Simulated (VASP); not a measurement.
# Ca (I4/mmm) in VASP: notebook, part 2 of 2

VASP 6.6.1.

### Step 3. Single point, PBEsol

INCAR reads:

```
SYSTEM = Ca
PREC     = Accurate       ! precision mode
ENCUT    = 500            ! plane-wave cutoff, eV
EDIFF    = 1E-6           ! SCF threshold, eV
ISMEAR   = 1              ! smearing method
SIGMA    = 0.1            ! smearing width, eV
LREAL    = .False.        ! projectors in reciprocal space
LASPH    = .True.         ! aspherical terms in the spheres
NELM     = 120            ! most SCF steps
ALGO     = Normal         ! electronic algorithm
ISIF     = 2              ! what is computed and relaxed
LWAVE    = .False.        ! write WAVECAR
LCHARG   = .False.        ! write CHGCAR
GGA      = PS             ! functional
NBANDS   = 11             ! bands
GGA_COMPAT= .False.
```

KPOINTS reads:

```
Automatic mesh
0
Gamma
  11 11 11
  0 0 0
```

POSCAR reads:

```
Ca
1.0
   -2.2101333333      2.2101333333      2.3009495982
    2.2101333333     -2.2101333333      2.3009495982
    2.2101333333      2.2101333333     -2.3009495982
Ca
1
Direct
    0.0000000000      0.0000000000      0.0000000000
```

Potentials or basis: VASP PAW PBE potentials, release 64 (Ca_sv).

Run with:

```console
cat potpaw_PBE.64/Ca_sv/POTCAR > POTCAR
mpirun -np 1 vasp_std > vasp.out
```

OUTCAR:

```text
SYSTEM = Ca
   PREC = Accurate
   ENCUT = 500
   EDIFF = 1E-6
   ISMEAR = 1
   LREAL = .False.
   LASPH = .True.
   NELM = 120
   ISIF = 2
   GGA = PS

 ion  position               nearest neighbor table
   1  0.000  0.000  0.000-

  LATTYP: Found a body centered tetragonal cell.
 ALAT       =     4.4202666666
 C/A-ratio  =     1.0410908534

  Lattice vectors:

 A1 = (  -2.2101333333,   2.2101333333,   2.3009495982)
 A2 = (   2.2101333333,  -2.2101333333,   2.3009495982)
 A3 = (   2.2101333333,   2.2101333333,  -2.3009495982)

Analysis of symmetry for initial positions (statically):
=====================================================================
 Subroutine PRICEL returns:
 Original cell was already a primitive cell.

 Routine SETGRP: Setting up the symmetry group for a
 body centered tetragonal supercell.

 Subroutine GETGRP returns: Found 16 space group operations
 (whereof 16 operations were pure point group operations)
 out of a pool of 16 trial point group operations.

The static configuration has the point symmetry D_4h.

Analysis of symmetry for dynamics (positions and initial velocities):
=====================================================================
 Subroutine PRICEL returns:
 Original cell was already a primitive cell.

 Routine SETGRP: Setting up the symmetry group for a
 body centered tetragonal supercell.

 Subroutine GETGRP returns: Found 16 space group operations
 (whereof 16 operations were pure point group operations)
 out of a pool of 16 trial point group operations.

The dynamic configuration has the point symmetry D_4h.

 Subroutine INISYM returns: Found 16 space group operations
 (whereof 16 operations are pure point group operations),
 and found     1 'primitive' translations

----------------------------------------------------------------------------------------

                                     Primitive cell

  volume of cell :      44.9577

[... 113 lines left out ...]
   AEXX    =    0.0000 exact exchange contribution
   IVDW    =     0    specifies the selected vdW correction
   LEPSILON=     F    determine dielectric tensor
   LRPA    =     F    only Hartree local field effects (RPA)
 non-spin polarized calculation
 Methfessel and Paxton  Order N= 1 SIGMA  =   0.10
  energy-cutoff  :      500.00
  volume of cell :       44.96
 maximum number of plane-waves:      1164
   NGX = 15   NGY = 15   NGZ = 15

 number of electron      10.0000000 magnetization

 number of electron       9.9999999 magnetization

 Free energy of the ion-electron system (eV)
  ---------------------------------------------------
  ext. energy  EPLUGINS =         0.00000000
  ---------------------------------------------------
  free energy    TOTEN  =        -2.09504681 eV

  energy without entropy =       -2.09481550  energy(sigma->0) =       -2.09496971

 E-fermi :   1.7004     XC(G=0):  -7.6123

 val. band max:        1.6971452550   @ k =  -0.2727  -0.4545   0.1818
 cond. band min:       1.7122867451   @ k =  -0.3636  -0.4545   0.2727
 fundamental gap:      0.0151414901
 Fermi energy:         1.7004013123

 k-point     1 :       0.0000    0.0000    0.0000
  band No.  band energies     occupation
      1     -40.3456      2.00000
      2     -21.3437      2.00000
      3     -21.3437      2.00000
      4     -21.3387      2.00000
      5      -2.2653      2.00000
      6       3.8353      0.00000
      7       3.8353      0.00000
      8       4.0004      0.00000
      9       4.7764      0.00000
     10       4.9820      0.00000
     11      11.3522      0.00000
[... 309 lines left out ...]
 k-point    24 :      -0.1818    0.1818    0.0000
  band No.  band energies     occupation
      1     -40.3423      2.00000
      2     -21.3769      2.00000
      3     -21.3508      2.00000
      4     -21.3443      2.00000
      5      -1.6930      2.00000
      6       3.5047     -0.00000
      7       3.6455     -0.00000
      8       4.2491      0.00000
      9       4.7967      0.00000
     10       4.8349      0.00000
     11      10.4577      0.00000

 [... further k-points ...]

------------------------ aborting loop because EDIFF is reached ----------------------------------------

  FORCE on cell =-STRESS in cart. coord.  units (eV):
  Direction    XX          YY          ZZ          XY          YZ          ZX
  --------------------------------------------------------------------------------------
  -------------------------------------------------------------------------------------
  Total       -0.4443594     -0.4443594     -0.4137061      0.0000000      0.0000000      0.0000000
  in kB      -15.8358315    -15.8358315    -14.7434260      0.0000000      0.0000000      0.0000000
  external PRESSURE =     -15.4716963 kB  Pullay stress =       0.0000000 kB

 VOLUME and BASIS-vectors are now :
 -----------------------------------------------------------------------------
  energy-cutoff  :      500.00
  volume of cell :       44.96
      direct lattice vectors                 reciprocal lattice vectors
    -2.210133333  2.210133333  2.300949598     0.000000000  0.226230695  0.217301587
     2.210133333 -2.210133333  2.300949598     0.226230695  0.000000000  0.217301587
     2.210133333  2.210133333 -2.300949598     0.226230695  0.226230695  0.000000000

 POSITION                                       TOTAL-FORCE (eV/Angst)
 -----------------------------------------------------------------------------------
      0.00000      0.00000      0.00000         0.000000      0.000000      0.000000
 -----------------------------------------------------------------------------------
    total drift:                                0.000000     -0.000000     -0.000000

  FREE ENERGIE OF THE ION-ELECTRON SYSTEM (eV)
  ---------------------------------------------------
  free  energy   TOTEN  =        -2.0950468074 eV

  energy  without entropy=       -2.0948155027  energy(sigma->0) =       -2.09496971
```

stdout:

```text
POSCAR found type information on POSCAR Ca
 POSCAR found :  1 types and       1 ions
 scaLAPACK will be used
 -----------------------------------------------------------------------------
|                                                                             |
|                                                                             |
|     You enforced a specific xc type in the INCAR file but a different       |
|     I HOPE YOU KNOW WHAT YOU ARE DOING!                                     |
|                                                                             |
 -----------------------------------------------------------------------------

 LDA part: xc-table for (Slater+PW92), standard interpolation
 POSCAR, INCAR and KPOINTS ok, starting setup
 FFT: planning ... GRIDC
 FFT: planning ... GRID_SOFT
 FFT: planning ... GRID
 WAVECAR not read
 entering main loop
```

Run time: 62 s. Hardware: 1 thread of Intel Xeon (Emerald Rapids), shared host; peak memory 0.19 GiB.

Results:

```
Free energy            : -2.0950 eV
Pressure               : -1.5 GPa
Band gap on the k mesh : zero (bands 5 and 6 overlap by 0.33 eV)
```

Caveat: the PAW data sets were made with another functional, which shifts forces and pressure a little.
